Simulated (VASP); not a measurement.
# AlP (F-43m) in VASP: single point with r2SCAN

Aim: the single point of AlP with r2SCAN.

Everything below comes from runs of VASP 6.6.1. Logs are shortened: lines on timing, memory, paths and dates and some standing lists are left out, and cuts for length are marked.

### 1 The cell of the first run

It takes space group F-43m (No. 216, cubic). Conventional cell: a = 5.558 Å, b = 5.558 Å, c = 5.558 Å, α = 90.00°, β = 90.00°, γ = 90.00°. Within 3.2 Å of P (site symmetry -43m) lie 4 Al at 2.41 Å. Within 3.2 Å of Al (site symmetry -43m) lie 4 P at 2.41 Å.

### 2 Single point, r2SCAN

Input file POSCAR:

```
AlP
1.0
    0.0000000000      2.7789547475      2.7789547475
    2.7789547475      0.0000000000      2.7789547475
    2.7789547475      2.7789547475      0.0000000000
P Al
1 1
Direct
    0.7500000000      0.7500000000      0.7500000000
    0.0000000000      0.0000000000      0.0000000000
```

Input file INCAR.step1:

```
SYSTEM = AlP
PREC = Accurate ; ENCUT = 550
ISMEAR = -1 ; SIGMA = 0.05
LREAL = .False. ; LASPH = .True.
NELM = 120 ; NBANDS = 11
GGA = PE ; ALGO = Normal
EDIFF = 1E-5 ; LWAVE = .True.
LCHARG = .False. ; GGA_COMPAT = .False.
```

Input file INCAR.step2:

```
SYSTEM = AlP
PREC = Accurate ; ENCUT = 550
EDIFF = 1E-6 ; ISMEAR = -1
SIGMA = 0.05 ; LREAL = .False.
LASPH = .True. ; NELM = 120
ALGO = Normal ; ISIF = 2
LWAVE = .False. ; LCHARG = .True.
METAGGA = R2SCAN ; LMIXTAU = .True.
LELF = .True. ; LVHAR = .True.
NBANDS = 11 ; ISTART = 1
GGA_COMPAT = .False.
```

Input file KPOINTS:

```
Automatic mesh
0
Gamma
  8 8 8
  0 0 0
```

Potentials or basis: VASP PAW PBE potentials, release 64 (P, Al).

On the command line:

```sh
> cat potpaw_PBE.64/P/POTCAR potpaw_PBE.64/Al/POTCAR > POTCAR
> cp INCAR.step1 INCAR
> mpirun -np 1 vasp_std > vasp.out
> cp INCAR.step2 INCAR
> mpirun -np 1 vasp_std > vasp.out
```

OUTCAR:

```text
SYSTEM = AlP
   PREC = Accurate
   ENCUT = 550
   EDIFF = 1E-6
   ISMEAR = -1
   LREAL = .False.
   LASPH = .True.
   NELM = 120
   ISIF = 2
   METAGGA = R2SCAN
   ISTART = 1

 ion  position               nearest neighbor table
   1  0.750  0.750  0.750-   2 2.41   2 2.41   2 2.41   2 2.41
   2  0.000  0.000  0.000-   1 2.41   1 2.41   1 2.41   1 2.41

  LATTYP: Found a face centered cubic cell.
 ALAT       =     5.5579094950

  Lattice vectors:

 A1 = (   0.0000000000,   2.7789547475,   2.7789547475)
 A2 = (   2.7789547475,   0.0000000000,   2.7789547475)
 A3 = (   2.7789547475,   2.7789547475,   0.0000000000)

Analysis of symmetry for initial positions (statically):
=====================================================================
 Subroutine PRICEL returns:
 Original cell was already a primitive cell.

 Routine SETGRP: Setting up the symmetry group for a
 face centered cubic supercell.

 Subroutine GETGRP returns: Found 24 space group operations
 (whereof 24 operations were pure point group operations)
 out of a pool of 48 trial point group operations.

The static configuration has the point symmetry T_d .

Analysis of symmetry for dynamics (positions and initial velocities):
=====================================================================
 Subroutine PRICEL returns:
 Original cell was already a primitive cell.

 Routine SETGRP: Setting up the symmetry group for a
 face centered cubic supercell.

 Subroutine GETGRP returns: Found 24 space group operations
 (whereof 24 operations were pure point group operations)
 out of a pool of 48 trial point group operations.

The dynamic configuration has the point symmetry T_d .

 Subroutine INISYM returns: Found 24 space group operations
 (whereof 24 operations are pure point group operations),
 and found     1 'primitive' translations

----------------------------------------------------------------------------------------

                                     Primitive cell

  volume of cell :      42.9215

  direct lattice vectors                    reciprocal lattice vectors
     0.000000000  2.778954747  2.778954747    -0.179923765  0.179923765  0.179923765
     2.778954747  0.000000000  2.778954747     0.179923765 -0.179923765  0.179923765
     2.778954747  2.778954747  0.000000000     0.179923765  0.179923765 -0.179923765

  length of vectors
     3.930035493  3.930035493  3.930035493     0.311637102  0.311637102  0.311637102
[... 80 lines left out ...]
   NELM   =    120;   NELMIN=  2; NELMDL=  0     # of ELM steps
   EDIFF  = 0.1E-05   stopping-criterion for ELM
   LREAL  =      F    real-space projection
[... 7 lines left out ...]
   TEBEG  =    0.0;   TEEND  =   0.0 temperature during run
   PSTRESS=    0.0 pullay stress
   NELECT =       8.0000    total number of electrons
   NUPDOWN=      -1.0000    fix difference up-down
   EMIN   =  10.00;   EMAX   =-10.00  energy-range for DOS
   EFERMI =   0.00;   METHOD = LEGACY
   ISMEAR =    -1;   SIGMA  =   0.05  broadening in eV -4-tet -1-fermi 0-gaus
   EFERMI_NEDOS =   21; number of points for ismear=-14 and -15
   IALGO  =     38    algorithm
   IMIX   =      4    mixing-type and parameters
     AMIX     =   0.40;   BMIX     =  1.00
     AMIX_MAG =   1.60;   BMIX_MAG =  1.00
  volume/ion in A,a.u.               =      21.46       144.82
  Fermi-wavevector in a.u.,A,eV,Ry     =   0.935147  1.767172 11.898301  0.874500
  Thomas-Fermi vector in A             =   2.062025
   LORBIT       =      0    0 simple, 1 ext, 2 COOP (PROOUT), +10 PAW based schemes
   METAGGA = R2SCAN    functional components
   LHFCALC =     F    Hartree Fock is set to
   AEXX    =    0.0000 exact exchange contribution
   IVDW    =     0    specifies the selected vdW correction
   LEPSILON=     F    determine dielectric tensor
   LRPA    =     F    only Hartree local field effects (RPA)
 non-spin polarized calculation
  energy-cutoff  :      550.00
  volume of cell :       42.92
 maximum number of plane-waves:      1283
   NGX = 15   NGY = 15   NGZ = 15

 number of electron       8.0000000 magnetization

 Free energy of the ion-electron system (eV)
  ---------------------------------------------------
  ext. energy  EPLUGINS =         0.00000000
  ---------------------------------------------------
  free energy    TOTEN  =       -17.18526564 eV

  energy without entropy =      -17.18526564  energy(sigma->0) =      -17.18526564

 E-fermi :   4.9675     XC(G=0):  -9.4216

 val. band max:        3.9309855558   @ k =   0.0000   0.0000   0.0000
 cond. band min:       5.9337910992   @ k =   0.5000   0.5000   0.0000
 fundamental gap:      2.0028055434
 Fermi energy:         4.9675034390

 k-point     1 :       0.0000    0.0000    0.0000
  band No.  band energies     occupation
      1      -7.7537      2.00000
      2       3.9310      2.00000
      3       3.9310      2.00000
      4       3.9310      2.00000
      5       7.4473      0.00000
      6       8.8249      0.00000
      7       8.8249      0.00000
      8       8.8249      0.00000
      9      13.1795      0.00000
     10      13.1795      0.00000
     11      14.7227      0.00000
[... 309 lines left out ...]
 k-point    24 :      -0.3750    0.2500    0.1250
  band No.  band energies     occupation
      1      -5.8378      2.00000
      2      -1.1648      2.00000
      3       1.4034      2.00000
      4       2.4866      2.00000
      5       8.2278      0.00000
      6       8.8348      0.00000
      7      11.1795      0.00000
      8      12.0165      0.00000
      9      13.3581      0.00000
     10      15.9079      0.00000
     11      17.1058      0.00000

 [... further k-points ...]

------------------------ aborting loop because EDIFF is reached ----------------------------------------

  FORCE on cell =-STRESS in cart. coord.  units (eV):
  Direction    XX          YY          ZZ          XY          YZ          ZX
  --------------------------------------------------------------------------------------
  -------------------------------------------------------------------------------------
  Total       -1.0307723     -1.0307723     -1.0307723      0.0000000      0.0000000     -0.0000000
  in kB      -38.4767964    -38.4767964    -38.4767964      0.0000000      0.0000000     -0.0000000
  external PRESSURE =     -38.4767964 kB  Pullay stress =       0.0000000 kB

 VOLUME and BASIS-vectors are now :
 -----------------------------------------------------------------------------
  energy-cutoff  :      550.00
  volume of cell :       42.92
      direct lattice vectors                 reciprocal lattice vectors
     0.000000000  2.778954747  2.778954747    -0.179923765  0.179923765  0.179923765
     2.778954747  0.000000000  2.778954747     0.179923765 -0.179923765  0.179923765
     2.778954747  2.778954747  0.000000000     0.179923765  0.179923765 -0.179923765

 POSITION                                       TOTAL-FORCE (eV/Angst)
 -----------------------------------------------------------------------------------
      4.16843      4.16843      4.16843        -0.000000     -0.000000     -0.000000
      0.00000      0.00000      0.00000         0.000000      0.000000      0.000000
 -----------------------------------------------------------------------------------
    total drift:                               -0.000000     -0.000000     -0.000000

  FREE ENERGIE OF THE ION-ELECTRON SYSTEM (eV)
  ---------------------------------------------------
  free  energy   TOTEN  =       -17.1852656446 eV

  energy  without entropy=      -17.1852656446  energy(sigma->0) =      -17.18526564
```

OUTCAR.step1:

```text
SYSTEM = AlP
   PREC = Accurate
   ENCUT = 550
   ISMEAR = -1
   LREAL = .False.
   LASPH = .True.
[... 556 lines left out ...]
      4.16843      4.16843      4.16843        -0.000000     -0.000000     -0.000000
      0.00000      0.00000      0.00000         0.000000      0.000000      0.000000
 -----------------------------------------------------------------------------------
    total drift:                                0.000000      0.000000      0.000000

  FREE ENERGIE OF THE ION-ELECTRON SYSTEM (eV)
  ---------------------------------------------------
  free  energy   TOTEN  =       -10.3685789876 eV

  energy  without entropy=      -10.3685789862  energy(sigma->0) =      -10.36857899
```

Run time: 96 s. Hardware: 1 thread of Intel Xeon 8259CL, shared host; peak memory 0.17 GiB.

Results:

| Item | Value |
| --- | --- |
| Free energy | -17.1853 eV |
| Pressure | -3.8 GPa |
| Band gap on the k mesh | 2.00 eV (least direct gap 3.52 eV) |

Caveat: the cell stands under tension; the PAW data sets were made with another functional, which shifts forces and pressure a little. r2SCAN opens gaps a little over a GGA but as a rule still falls short of measured ones.
